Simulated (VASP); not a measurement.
Set up this calculation in VASP 6.6.1, as the native input.

* Task: single point
* Functional: PBE
* Potentials or basis: VASP PAW PBE potentials, release 64 (Y_sv)
* Cutoff: 400 eV
* k mesh: 10 × 10 × 10
* Occupations: gaussian, width 0.1 eV
* Spin: no spin polarisation
* Dipole correction: no
* Further INCAR settings: ALGO = Normal; EDIFF = 1e-06; NBANDS = 12

The structure of Y lies in POSCAR:

```
Y
1.0
    3.8100000000      0.0000000000      0.0000000000
    0.0000000000      3.8100000000      0.0000000000
    0.0000000000      0.0000000000      3.8100000000
Y
1
Direct
    0.5000000000      0.5000000000      0.5000000000
```

These files were run (other wordings do the same):

INCAR

```
PREC     = Accurate       # precision mode
ENCUT    = 400            # plane-wave cutoff, eV
EDIFF    = 1E-6           # SCF threshold, eV
ISMEAR   = 0              # smearing method
SIGMA    = 0.1            # smearing width, eV
LREAL    = False          # projectors in reciprocal space
LASPH    = True           # aspherical terms in the spheres
NELM     = 120            # most SCF steps
ALGO     = Normal         # electronic algorithm
ISIF     = 2              # what is computed and relaxed
LWAVE    = False          # write WAVECAR
LCHARG   = False          # write CHGCAR
GGA      = PE             # functional
NBANDS   = 12             # bands
GGA_COMPAT= False
```

KPOINTS

```
regular mesh
0
Gamma
  10 10 10
```

Potentials or basis: VASP PAW PBE potentials, release 64 (Y_sv).

Command:

```sh
$ cat potpaw_PBE.64/Y_sv/POTCAR > POTCAR
$ mpirun -np 1 vasp_std > vasp.out
```

Results of the run:

```json
{"Pressure": "-5.9 GPa"}
```

Run time: 44 s on 1 thread of Intel Xeon 8259CL (shared host), peak memory 0.18 GiB.
